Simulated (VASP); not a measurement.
A run of VASP 6.6.1 is set up as follows.

File INCAR:

```
PREC = Accurate ; ENCUT = 500
EDIFF = 1E-6 ; ISMEAR = 0
SIGMA = 0.1 ; LREAL = F
LASPH = T ; NELM = 120
ALGO = Normal ; ISIF = 2
LWAVE = F ; LCHARG = F
GGA = PE ; NBANDS = 32
GGA_COMPAT = F
```

Contents of KPOINTS:

```
Automatic mesh
0
Gamma
  4 4 4
```

File POSCAR:

```
Si4IrPt2
1.0
    4.7169404451      0.0000000000      0.0000000000
    0.0000000000      4.7169404451      0.0000000000
    0.0000000000      0.0000000000      4.9638780500
Si Ir Pt
4 1 2
Direct
    0.0000000000      0.0000000000      0.3375058573
    0.5000000000      0.0000000000      0.0211839886
    0.0000000000      0.5000000000      0.0211839886
    0.5000000000      0.5000000000      0.7092937942
    0.0000000000      0.0000000000      0.8591048133
    0.5000000000      0.0000000000      0.5099071340
    0.0000000000      0.5000000000      0.5099071340
```

Potentials or basis: VASP PAW PBE potentials, release 64 (Si, Ir, Pt).

The run is started by

```bash
$ cat potpaw_PBE.64/Si/POTCAR potpaw_PBE.64/Ir/POTCAR potpaw_PBE.64/Pt/POTCAR > POTCAR
$ mpirun -np 1 vasp_std > vasp.out
```

Problem. Predict the pressure.

Solution. 0.1 GPa.

Problem. What does it give for the band gap on the k mesh?

Solution. Zero (an odd number of electrons rules out a gap without spin polarisation).

Problem. Predict the largest force.

Solution. 0.094 eV/Å.

Stress tensor (GPa, compression positive):
```
-0.28  0.00  0.00
 0.00 -0.28  0.00
 0.00  0.00  0.75
```

Caveat: spin-orbit coupling is left out, which moves the levels of the heavy elements; an odd number of electrons without spin polarisation forces a metal; a magnetic or distorted state may lie lower.

The PBE single point behind this (7 atoms in its input) took 50 s of wall time on one MPI rank of Intel Xeon 8481C. The host was shared with other jobs, which can slow a run.
